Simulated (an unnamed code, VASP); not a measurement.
## Two plane-wave programs on In4Sb3As

The input INCAR:

```
SYSTEM = In4Sb3As
PREC = Accurate
ENCUT = 500
EDIFF = 1E-7
ISMEAR = -1
SIGMA = 0.15
LREAL = .False.
LASPH = .True.
NELM = 120
ALGO = Normal
ISIF = 3
LWAVE = .False.
LCHARG = .False.
GGA = PE
IBRION = 2
NSW = 80
EDIFFG = -0.001
GGA_COMPAT = .False.
NELMIN = 4
```

File KPOINTS:

```
regular mesh
0
Gamma
  6 6 6
  0 0 0
```

The input POSCAR:

```
In4Sb3As
1.0
    6.5261801935      0.0000000000      0.0000000000
    0.0000000000      6.5261801935      0.0000000000
    0.0000000000      0.0000000000      6.5261801935
In Sb As
4 3 1
Direct
    0.2416652626      0.7583347374      0.2416652626
    0.2416652626      0.2416652626      0.7583347374
    0.7583347374      0.7583347374      0.7583347374
    0.7583347374      0.2416652626      0.2416652626
    0.0000000000      0.5000000000      0.5000000000
    0.5000000000      0.5000000000      0.0000000000
    0.5000000000      0.0000000000      0.5000000000
    0.0000000000      0.0000000000      0.0000000000
```

Input for the unnamed code:

```yaml
crystal:
  lattice:
    - [6.5261801935, 0.0, 0.0]
    - [0.0, 6.5261801935, 0.0]
    - [0.0, 0.0, 6.5261801935]
  atoms:
    - { symbol: In, position: [0.2416652626, 0.7583347374, 0.2416652626] }
    - { symbol: In, position: [0.2416652626, 0.2416652626, 0.7583347374] }
    - { symbol: In, position: [0.7583347374, 0.7583347374, 0.7583347374] }
    - { symbol: In, position: [0.7583347374, 0.2416652626, 0.2416652626] }
    - { symbol: Sb, position: [0.0, 0.5, 0.5] }
    - { symbol: Sb, position: [0.5, 0.5, 0.0] }
    - { symbol: Sb, position: [0.5, 0.0, 0.5] }
    - { symbol: As, position: [0.0, 0.0, 0.0] }
basis:
  ecutwfc: 420
kpoints:
  mp_grid: { grid: [6, 6, 6] }
hamiltonian:
  xc: pbe
scf:
  occupations: { method: fermi_dirac, width: 0.15 }
output:
  forces: true
  stress: true
  eigenvalues: true
relax:
  adjacent_minimum: "off"
  f_tol: 0.001
  max_steps: 60
  cell: { stress_tol: 0.01 }
```

Alike in both runs: task relaxation of cell and atoms; functional PBE; k mesh 6 × 6 × 6; occupations fermi-dirac, width 0.15 eV; no spin polarisation.

|  | VASP | unnamed code |
| --- | --- | --- |
| version | VASP 6.6.1 | unnamed code |
| potentials or method | VASP PAW PBE potentials, release 64 (In_d, Sb, As) | scalar-relativistic, plane waves, PAW |
| plane-wave cutoff (eV) | 500 | 420 |
| valence electrons in the cell | 72 | 112 |

The unnamed code gave:

| Item | Value |
| --- | --- |
| gap on the k mesh at the Fermi level, each at its own relaxed structure (eV) | none |
| relaxed volume (Å³/atom) | 34.75 |
| relaxed length of the cell vector where the two differ most in proportion (Å) | 6.527 |

Q: Estimate VASP's values.

A: gap on the k mesh at the Fermi level, each at its own relaxed structure (eV): none; relaxed volume (Å³/atom): 34.74; relaxed length of the cell vector where the two differ most in proportion (Å): 6.526.

A gap of «none» marks a metal or a gap that the smearing closes. VASP's potentials hold 72 valence electrons a cell and the unnamed code's 112, so a difference there can come from the potentials and not from the codes.

Neither program's run includes spin-orbit coupling.

How long it took:

- unnamed code: 177 s of wall time on 1 thread of an Arm Neoverse V2, started by `dft run input.yaml --threads 1 --pin off --max-ram 2560MiB --backend cpu --events-out ev --progress --plain --runs-dir out`.

Each time is that of a single run on a host shared with other jobs, which can slow it. The unnamed code's time covers its whole relaxation, of 4 steps. The unnamed code was a development build. These times show the scale of the cost.
